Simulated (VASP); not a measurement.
Here is a VASP 6.6.1 calculation.

Contents of INCAR:

```
PREC = Accurate
ENCUT = 520
EDIFF = 1E-6
ISMEAR = -1
SIGMA = 0.05
LREAL = False
LASPH = True
NELM = 150
ALGO = Normal
ISIF = 2
LWAVE = False
LCHARG = False
ISPIN = 2
MAGMOM = 3 -3 0 0 0 0
LORBIT = 11
LMAXMIX = 4
LDAU = True
LDAUTYPE = 2
LDAUL = 2 -1
LDAUU = 3.5 0
LDAUJ = 0 0
LDAUPRINT = 1
GGA = PE
NBANDS = 37
```

File KPOINTS:

```
Automatic mesh
0
Gamma
  6 6 9
```

The input POSCAR:

```
CrO2
1.0
    4.4210000000      0.0000000000      0.0000000000
    0.0000000000      4.4210000000      0.0000000000
    0.0000000000      0.0000000000      2.9170000000
Cr O
2 4
Direct
    0.0000000000      0.0000000000      0.0000000000
    0.5000000000      0.5000000000      0.5000000000
    0.3010000000      0.3010000000      0.0000000000
    0.1990000000      0.8010000000      0.5000000000
    0.6990000000      0.6990000000      0.0000000000
    0.8010000000      0.1990000000      0.5000000000
```

Potentials or basis: VASP PAW PBE potentials, release 64 (Cr_pv, O).

Launch:

```console
$ cat potpaw_PBE.64/Cr_pv/POTCAR potpaw_PBE.64/O/POTCAR > POTCAR
$ mpirun -np 1 vasp_std > vasp.out
```

(1) Predict the band gap on the k mesh.

(2) What does it give for the net moment?

Results:

(1) 0.15 eV (least direct gap 0.63 eV).

(2) 0.00 μB per cell.

Timing: the PBE+U single point behind this (6 atoms in its input) took 1.7 min of wall time on one MPI rank of Intel Xeon 6975P-C (Granite Rapids). The host was shared, so the time is rough.
